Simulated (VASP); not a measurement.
Write the native input for VASP 6.6.1 that does the following.

```
Task                   : single point
Functional             : PBE
Potentials or basis    : VASP PAW PBE potentials, release 64 (In_d, P)
Cutoff                 : 520 eV
k mesh                 : 11 × 11 × 11
Occupations            : fermi-dirac, width 0.03 eV
Spin                   : no spin polarisation
Dipole correction      : no
Further INCAR settings : ALGO = Normal; EDIFF = 1e-06; NBANDS = 16
```

The structure of InP lies in POSCAR:

```
InP
1.0
    0.0571000000      2.8835500000      2.8835500000
    2.8835500000      0.0571000000      2.8835500000
    2.8835500000      2.8835500000      0.0571000000
In P
1 1
Direct
    0.0000000000      0.0000000000      0.0000000000
    0.5000000000      0.5000000000      0.5000000000
```

This cell differs from its parent crystal: equal xy, yz and zx shear strains of +2 %.

These files were run (other wordings do the same):

INCAR

```
PREC = Accurate ; ENCUT = 520
EDIFF = 1E-6 ; ISMEAR = -1
SIGMA = 0.03 ; LREAL = F
LASPH = T ; NELM = 80
ALGO = Normal ; ISIF = 2
LWAVE = F ; LCHARG = T
GGA = PE ; LELF = T
LVHAR = T ; NBANDS = 16
```

KPOINTS

```
regular mesh
0
Gamma
  11 11 11
```

Potentials or basis: VASP PAW PBE potentials, release 64 (In_d, P).

Command:

```console
$ cat potpaw_PBE.64/In_d/POTCAR potpaw_PBE.64/P/POTCAR > POTCAR
$ mpirun -np 1 vasp_std > vasp.out
```

It gave:

- Pressure: -5.4 GPa
- Band gap on the k mesh: zero (bands 9 and 10 overlap by 2.23 eV)

Caveat: the cell differs from its parent crystal (equal xy, yz and zx shear strains of +2 %); the cell stands under tension; spin-orbit coupling is left out, which moves the levels of the heavy elements.

Wall time 39 s on 1 thread of Intel(R) Xeon(R) 6975P-C (Granite Rapids), on a shared host, peak memory 0.24 GiB.
